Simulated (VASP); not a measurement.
# Zn (P6_3/mmc) in VASP: single point with PBEsol

Aim: the single point of Zn with PBEsol.

Program: VASP 6.6.1. These are calculated values, not measurements. Logs are shortened: lines on timing, memory, paths and dates and some standing lists are left out, and cuts for length are marked.

## 1. The cell of the first run

It takes space group P6_3/mmc (No. 194, hexagonal). The conventional cell has a = 2.589 Å, b = 2.589 Å, c = 4.915 Å, α = 90.00°, β = 90.00°, γ = 120.00°. Within 3.4 Å of Zn (site symmetry -6m2) lie 12 Zn at 2.59 to 2.88 Å.

## 2. Single point, PBEsol

The input, INCAR:

```
SYSTEM = Zn
PREC     = Accurate       ! precision mode
ENCUT    = 500            ! plane-wave cutoff, eV
EDIFF    = 1E-6           ! SCF threshold, eV
ISMEAR   = 0              ! smearing method
SIGMA    = 0.1            ! smearing width, eV
LREAL    = .False.        ! projectors in reciprocal space
LASPH    = .True.         ! aspherical terms in the spheres
NELM     = 120            ! most SCF steps
ALGO     = Normal         ! electronic algorithm
ISIF     = 2              ! what is computed and relaxed
LWAVE    = .False.        ! write WAVECAR
LCHARG   = .True.         ! write CHGCAR
GGA      = PS             ! functional
LELF     = .True.         ! ELF
LVHAR    = .True.       
NBANDS   = 19             ! bands
GGA_COMPAT= .False.
```

The input, KPOINTS:

```
Automatic mesh
0
Gamma
  18 18 10
  0 0 0
```

The input, POSCAR:

```
Zn
1.0
    2.5893734580      0.0000000000      0.0000000000
   -1.2946867290      2.2424631945      0.0000000000
    0.0000000000      0.0000000000      4.9148991619
Zn
2
Direct
    0.3333333333      0.6666666667      0.2500000000
    0.6666666667      0.3333333333      0.7500000000
```

Potentials or basis: VASP PAW PBE potentials, release 64 (Zn).

Command:

```
cat potpaw_PBE.64/Zn/POTCAR > POTCAR
mpirun -np 1 vasp_std > vasp.out
```

OUTCAR:

```text
SYSTEM = Zn
   PREC = Accurate
   ENCUT = 500
   EDIFF = 1E-6
   ISMEAR = 0
   LREAL = .False.
   LASPH = .True.
   NELM = 120
   ISIF = 2
   GGA = PS

 ion  position               nearest neighbor table
   1  0.333  0.667  0.250-   2 2.88   2 2.88   2 2.88   2 2.88   2 2.88   2 2.88
   2  0.667  0.333  0.750-   1 2.88   1 2.88   1 2.88   1 2.88   1 2.88   1 2.88

  LATTYP: Found a hexagonal cell.
 ALAT       =     2.5893734580
 C/A-ratio  =     1.8981036307

  Lattice vectors:

 A1 = (   2.5893734580,   0.0000000000,   0.0000000000)
 A2 = (  -1.2946867290,   2.2424631945,   0.0000000000)
 A3 = (   0.0000000000,   0.0000000000,   4.9148991619)

Analysis of symmetry for initial positions (statically):
=====================================================================
 Subroutine PRICEL returns:
 Original cell was already a primitive cell.

 Routine SETGRP: Setting up the symmetry group for a
 hexagonal supercell.

 Subroutine GETGRP returns: Found 24 space group operations
 (whereof 12 operations were pure point group operations)
 out of a pool of 24 trial point group operations.

The static configuration has the point symmetry D_3d.
 The point group associated with its full space group is D_6h.

Analysis of symmetry for dynamics (positions and initial velocities):
=====================================================================
 Subroutine PRICEL returns:
 Original cell was already a primitive cell.

 Routine SETGRP: Setting up the symmetry group for a
 hexagonal supercell.

 Subroutine GETGRP returns: Found 24 space group operations
 (whereof 12 operations were pure point group operations)
 out of a pool of 24 trial point group operations.

The dynamic configuration has the point symmetry D_3d.
 The point group associated with its full space group is D_6h.

 Subroutine INISYM returns: Found 24 space group operations
 (whereof 12 operations are pure point group operations),
 and found     1 'primitive' translations

----------------------------------------------------------------------------------------

                                     Primitive cell

  volume of cell :      28.5387

  direct lattice vectors                    reciprocal lattice vectors
     2.589373458  0.000000000  0.000000000     0.386193810  0.222969100  0.000000000
    -1.294686729  2.242463194  0.000000000     0.000000000  0.445938200  0.000000000
     0.000000000  0.000000000  4.914899162     0.000000000  0.000000000  0.203462974

  length of vectors
     2.589373458  2.589373458  4.914899162     0.445938200  0.445938200  0.203462974

  position of ions in fractional coordinates (direct lattice)
     0.333333333  0.666666667  0.250000000
     0.666666667  0.333333333  0.750000000

  ion indices of the primitive-cell ions
   primitive index   ion index
                 1           1
                 2           2

----------------------------------------------------------------------------------------

 KPOINTS: Automatic mesh

Automatic generation of k-mesh.
 Grid dimensions read from file:
 generate k-points for:   18   18   10

 Generating k-lattice:

  Cartesian coordinates                     Fractional coordinates (reciprocal lattice)
     0.021455212  0.012387172  0.000000000     0.055555556  0.000000000  0.000000000
     0.000000000  0.024774344  0.000000000     0.000000000  0.055555556  0.000000000
     0.000000000  0.000000000  0.020346297     0.000000000  0.000000000  0.100000000

  Length of vectors
     0.024774344  0.024774344  0.020346297

  Shift w.r.t. Gamma in fractional coordinates (k-lattice)
     0.000000000  0.000000000  0.000000000

 Subroutine IBZKPT returns following result:
 ===========================================

 Found    222 irreducible k-points:

 Following reciprocal coordinates:
            Coordinates               Weight
  0.000000  0.000000  0.000000      1.000000
  0.055556  0.000000  0.000000      6.000000
  0.111111  0.000000  0.000000      6.000000
  0.166667  0.000000  0.000000      6.000000
  0.222222 -0.000000  0.000000      6.000000
  0.277778 -0.000000  0.000000      6.000000
[... 16 lines left out ...]
  0.333333  0.111111  0.000000     12.000000
  0.388889  0.111111  0.000000     12.000000
 [... further k-points ...]
   k-points           NKPTS =    222   k-points in BZ     NKDIM =    222   number of bands    NBANDS=     19
   number of dos      NEDOS =    301   number of ions     NIONS =      2
   total plane-waves  NPLWV =  14400
   dimension x,y,z NGX =    20 NGY =   20 NGZ =   36
   dimension x,y,z NGXF=    40 NGYF=   40 NGZF=   72
   ions per type =               2
   NGX,Y,Z   is equivalent  to a cutoff of  12.84, 12.84, 12.18 a.u.
   NGXF,Y,Z  is equivalent  to a cutoff of  25.68, 25.68, 24.35 a.u.
 SYSTEM =  Zn
   PREC   = accura    normal or accurate (medium, high low for compatibility)
   ISTART =      0    job   : 0-new  1-cont  2-samecut
   ICHARG =      2    charge: 1-file 2-atom 10-const
   ISPIN  =      1    spin polarized calculation?
   LNONCOLLINEAR =      F non collinear calculations
   LSORBIT =      F    spin-orbit coupling
   LASPH  =      T    aspherical Exc in radial PAW
   ENCUT  =  500.0 eV  36.75 Ry    6.06 a.u.   4.72  4.72  8.96*2*pi/ulx,y,z
   NELM   =    120;   NELMIN=  2; NELMDL= -5     # of ELM steps
   EDIFF  = 0.1E-05   stopping-criterion for ELM
   LREAL  =      F    real-space projection
   EDIFFG = 0.1E-04   stopping-criterion for IOM
   NSW    =      0    number of steps for IOM
   IBRION =     -1    ionic relax: 0-MD 1-quasi-New 2-CG
   NFREE  =      0    steps in history (QN), initial steepest desc. (CG)
   ISIF   =      2    stress and relaxation
   ISYM   =      2    0-nonsym 1-usesym 2-fastsym
   POTIM  = 0.5000    time-step for ionic-motion
   TEBEG  =    0.0;   TEEND  =   0.0 temperature during run
   PSTRESS=    0.0 pullay stress
   NELECT =      24.0000    total number of electrons
   NUPDOWN=      -1.0000    fix difference up-down
   EMIN   =  10.00;   EMAX   =-10.00  energy-range for DOS
   EFERMI =   0.00;   METHOD = LEGACY
   ISMEAR =     0;   SIGMA  =   0.10  broadening in eV -4-tet -1-fermi 0-gaus
   EFERMI_NEDOS =   21; number of points for ismear=-14 and -15
   IALGO  =     38    algorithm
   IMIX   =      4    mixing-type and parameters
     AMIX     =   0.40;   BMIX     =  1.00
     AMIX_MAG =   1.60;   BMIX_MAG =  1.00
  volume/ion in A,a.u.               =      14.27        96.29
  Fermi-wavevector in a.u.,A,eV,Ry     =   1.545256  2.920110 32.488200  2.387815
  Thomas-Fermi vector in A             =   2.650660
   LORBIT       =      0    0 simple, 1 ext, 2 COOP (PROOUT), +10 PAW based schemes
   GGA     = PS    functional components
   LHFCALC =     F    Hartree Fock is set to
   AEXX    =    0.0000 exact exchange contribution
   IVDW    =     0    specifies the selected vdW correction
   LEPSILON=     F    determine dielectric tensor
   LRPA    =     F    only Hartree local field effects (RPA)
 non-spin polarized calculation
 Gauss-broadening in eV      SIGMA  =   0.10
  energy-cutoff  :      500.00
  volume of cell :       28.54
 maximum number of plane-waves:       738
 NGX is ok and might be reduce to    20

 number of electron      23.9999996 magnetization

 Free energy of the ion-electron system (eV)
  ---------------------------------------------------
  ext. energy  EPLUGINS =         0.00000000
  ---------------------------------------------------
  free energy    TOTEN  =        -3.17487146 eV

  energy without entropy =       -3.17375722  energy(sigma->0) =       -3.17431434

 E-fermi :   3.3883     XC(G=0): -12.0348

 val. band max:        3.3714142195   @ k =   0.3333   0.2778   0.5000
 cond. band min:       3.4481357890   @ k =   0.1667   0.0000   0.2000
 fundamental gap:      0.0767215695
 Fermi energy:         3.3883370916

 k-point     1 :       0.0000    0.0000    0.0000
  band No.  band energies     occupation
      1      -7.5407      2.00000
      2      -5.5505      2.00000
      3      -4.7261      2.00000
      4      -4.4381      2.00000
      5      -4.4381      2.00000
      6      -4.3868      2.00000
[... 11 lines left out ...]
     18      23.4749      0.00000
     19      23.7423      0.00000

 k-point     2 :       0.0556    0.0000    0.0000
  band No.  band energies     occupation
      1      -7.4431      2.00000
      2      -5.5027      2.00000
      3      -4.7137      2.00000
      4      -4.4502      2.00000
      5      -4.4131      2.00000
      6      -4.3992      2.00000
[... 11 lines left out ...]
     18      22.5413      0.00000
     19      24.7379      0.00000

 k-point     3 :       0.1111    0.0000    0.0000
  band No.  band energies     occupation
      1      -7.1542      2.00000
      2      -5.3714      2.00000
      3      -4.6835      2.00000
      4      -4.4792      2.00000
      5      -4.4256      2.00000
      6      -4.3405      2.00000
[... 11 lines left out ...]
     18      21.6702      0.00000
     19      23.5427      0.00000

 k-point     4 :       0.1667    0.0000    0.0000
  band No.  band energies     occupation
      1      -6.6886      2.00000
      2      -5.1994      2.00000
      3      -4.6562      2.00000
      4      -4.5167      2.00000
      5      -4.4119      2.00000
      6      -4.2866      2.00000
[... 11 lines left out ...]
     18      20.5679      0.00000
     19      21.3340      0.00000

 k-point     5 :       0.2222   -0.0000    0.0000
  band No.  band energies     occupation
      1      -6.0938      2.00000
      2      -5.0761      2.00000
      3      -4.6131      2.00000
      4      -4.5346      2.00000
      5      -4.4962      2.00000
      6      -4.2928      2.00000
[... 11 lines left out ...]
     18      19.5256      0.00000
     19      20.0065      0.00000

 k-point     6 :       0.2778   -0.0000    0.0000
  band No.  band energies     occupation
      1      -5.5329      2.00000
      2      -5.0708      2.00000
      3      -4.6786      2.00000
      4      -4.5411      2.00000
      5      -4.4087      2.00000
      6      -4.2586      2.00000
[... 11 lines left out ...]
     18      19.5242      0.00000
     19      19.9351      0.00000

 k-point     7 :       0.3333   -0.0000    0.0000
  band No.  band energies     occupation
      1      -5.2801      2.00000
      2      -5.1235      2.00000
      3      -4.8219      2.00000
      4      -4.4359      2.00000
      5      -4.3449      2.00000
      6      -4.1943      2.00000
[... 11 lines left out ...]
     18      19.1361      0.00000
     19      20.8407      0.00000

 k-point     8 :       0.3889    0.0000    0.0000
  band No.  band energies     occupation
      1      -5.2570      2.00000
      2      -5.1721      2.00000
      3      -4.9231      2.00000
      4      -4.4147      2.00000
      5      -4.3408      2.00000
      6      -4.2093      2.00000
[... 256 lines left out ...]
 k-point    20 :       0.1667    0.1111    0.0000
  band No.  band energies     occupation
      1      -5.8372      2.00000
      2      -4.9567      2.00000
      3      -4.6868      2.00000
      4      -4.5508      2.00000
      5      -4.5396      2.00000
      6      -4.4063      2.00000
[... 11 lines left out ...]
     18      19.3611      0.00000
     19      19.7169      0.00000

 k-point    21 :       0.2222    0.1111    0.0000
  band No.  band energies     occupation
      1      -5.2968      2.00000
      2      -4.9524      2.00000
      3      -4.6928      2.00000
      4      -4.5836      2.00000
      5      -4.5258      2.00000
      6      -4.3248      2.00000
[... 11 lines left out ...]
     18      18.5602      0.00000
     19      19.4221      0.00000

 k-point    22 :       0.2778    0.1111    0.0000
  band No.  band energies     occupation
      1      -5.0974      2.00000
      2      -5.0086      2.00000
      3      -4.8136      2.00000
      4      -4.4262      2.00000
      5      -4.3835      2.00000
      6      -4.3539      2.00000
[... 11 lines left out ...]
     18      17.8897      0.00000
     19      18.9799      0.00000

 k-point    23 :       0.3333    0.1111    0.0000
  band No.  band energies     occupation
      1      -5.1256      2.00000
      2      -5.0440      2.00000
      3      -4.8989      2.00000
      4      -4.4275      2.00000
      5      -4.3330      2.00000
      6      -4.2355      2.00000
[... 11 lines left out ...]
     18      17.3852      0.00000
     19      18.5824      0.00000

 k-point    24 :       0.3889    0.1111    0.0000
  band No.  band energies     occupation
      1      -5.1689      2.00000
      2      -5.0727      2.00000
      3      -4.9490      2.00000
      4      -4.4542      2.00000
      5      -4.2736      2.00000
      6      -4.2733      2.00000
[... 11 lines left out ...]
     18      17.0724      0.00000
     19      18.3331      0.00000

 [... further k-points ...]

------------------------ aborting loop because EDIFF is reached ----------------------------------------

  FORCE on cell =-STRESS in cart. coord.  units (eV):
  Direction    XX          YY          ZZ          XY          YZ          ZX
  --------------------------------------------------------------------------------------
  -------------------------------------------------------------------------------------
  Total        0.1094825      0.1094825      0.0480777      0.0000000     -0.0000000      0.0000000
  in kB        6.1463978      6.1463978      2.6991043      0.0000000     -0.0000000      0.0000000
  external PRESSURE =       4.9973000 kB  Pullay stress =       0.0000000 kB

 VOLUME and BASIS-vectors are now :
 -----------------------------------------------------------------------------
  energy-cutoff  :      500.00
  volume of cell :       28.54
      direct lattice vectors                 reciprocal lattice vectors
     2.589373458  0.000000000  0.000000000     0.386193810  0.222969100  0.000000000
    -1.294686729  2.242463194  0.000000000     0.000000000  0.445938200  0.000000000
     0.000000000  0.000000000  4.914899162     0.000000000  0.000000000  0.203462974

 POSITION                                       TOTAL-FORCE (eV/Angst)
 -----------------------------------------------------------------------------------
     -0.00000      1.49498      1.22872         0.000000      0.000000      0.000000
      1.29469      0.74749      3.68617        -0.000000     -0.000000      0.000000
 -----------------------------------------------------------------------------------
    total drift:                                0.000000     -0.000000      0.000000

  FREE ENERGIE OF THE ION-ELECTRON SYSTEM (eV)
  ---------------------------------------------------
  free  energy   TOTEN  =        -3.1748714600 eV

  energy  without entropy=       -3.1737572227  energy(sigma->0) =       -3.17431434
```

It took 2.2 min on 1 thread of Intel Xeon (Emerald Rapids), shared host; peak memory 0.21 GiB.

What came out:

```
Free energy            : -3.1749 eV
Pressure               : 0.5 GPa
Band gap on the k mesh : zero (bands 12 and 13 overlap by 4.99 eV)
```

Caveat: the PAW data sets were made with another functional, which shifts forces and pressure a little.

The gap in the log of VASP goes by the Fermi energy; the results here count the filled bands.